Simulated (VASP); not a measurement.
MgS, 4 atoms in the cell. The structure is orthorhombic, space group Imm2 (No. 44). Conventional cell: a = 3.843 Å, b = 4.199 Å, c = 5.939 Å, α = 90.00°, β = 90.00°, γ = 90.00°. Mg (site symmetry mm2) has 4 S at 2.48 to 2.53 Å within 3.3 Å. Within 3.3 Å of S (site symmetry mm2) lie 4 Mg at 2.48 to 2.53 Å. 

```yaml
Program: VASP 6.6.1
Task: single point
Functional: r2SCAN
Potentials_or_basis: VASP PAW PBE potentials, release 64 (Mg, S)
Cutoff: 660 eV
k_mesh: 6 × 4 × 6
Occupations: gaussian, width 0.02 eV
Spin: no spin polarisation
Dipole_correction: no
Further_INCAR_settings: ALGO = Normal; EDIFF = 1e-06; NBANDS = 16
```

Potentials or basis: VASP PAW PBE potentials, release 64 (Mg, S).

Command:

```sh
$ cat potpaw_PBE.64/Mg/POTCAR potpaw_PBE.64/S/POTCAR > POTCAR
$ cp INCAR.step1 INCAR
$ mpirun -np 1 vasp_std > vasp.out
$ cp INCAR.step2 INCAR
$ mpirun -np 1 vasp_std > vasp.out
```

Hardware: 1 thread of Intel(R) Xeon(R) Processor (Emerald Rapids) (shared host).

Question: Estimate the wall time of this run.

Answer: Run time: 4.9 min on 1 thread of Intel(R) Xeon(R) Processor (Emerald Rapids), on a shared host, peak memory 0.3 GiB. Counts: k points 48.
